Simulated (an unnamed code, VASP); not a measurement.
Two plane-wave programs on Ge

```
Ge
1.0
     0.00000    2.83788    2.83788
     2.83788    0.00000    2.83788
     2.83788    2.83788    0.00000
Ge
2
Direct
  0.00000 0.00000 0.00000
  0.25000 0.25000 0.25000
```

Alike in both runs: functional PBEsol; k mesh 12 × 12 × 12; occupations gaussian, width 0.1 eV; no spin polarisation.

The unnamed code relaxed the structure, and its values are those at the end. VASP's run is a single point on that final structure, the one shown.

|  | VASP | unnamed code |
| --- | --- | --- |
| version | VASP 6.6.1 | unnamed code |
| potentials or method | VASP PAW PBE potentials, release 64 (Ge_d) | scalar-relativistic, plane waves, PAW |
| plane-wave cutoff (eV) | 500 | 420 |
| valence electrons in the cell | 28 | 28 |

The unnamed code gave:

| Quantity | Value |
| --- | --- |
| gap on the k mesh at the Fermi level (eV) | none |
| pressure (GPa) | 0.0 |

Which values does VASP return?

gap on the k mesh at the Fermi level (eV): none; pressure (GPa): -0.5.

VASP's potentials were made for PBE, not for PBEsol, and the unnamed code warns of the same on its side. A gap of «none» marks a metal or a gap that the smearing closes.

Time and hardware:

- unnamed code: 5.1 s of wall time on 2 threads of an AMD EPYC 7R13 (Zen 3), started by `dft run input.yaml --threads 2 --pin off --max-ram 32768MiB --backend cpu --events-out ev --progress --plain --runs-dir out`.

Each run was timed once on a shared host, so it is rough. The unnamed code's time covers its whole relaxation, of 4 steps. The unnamed code was a development build.
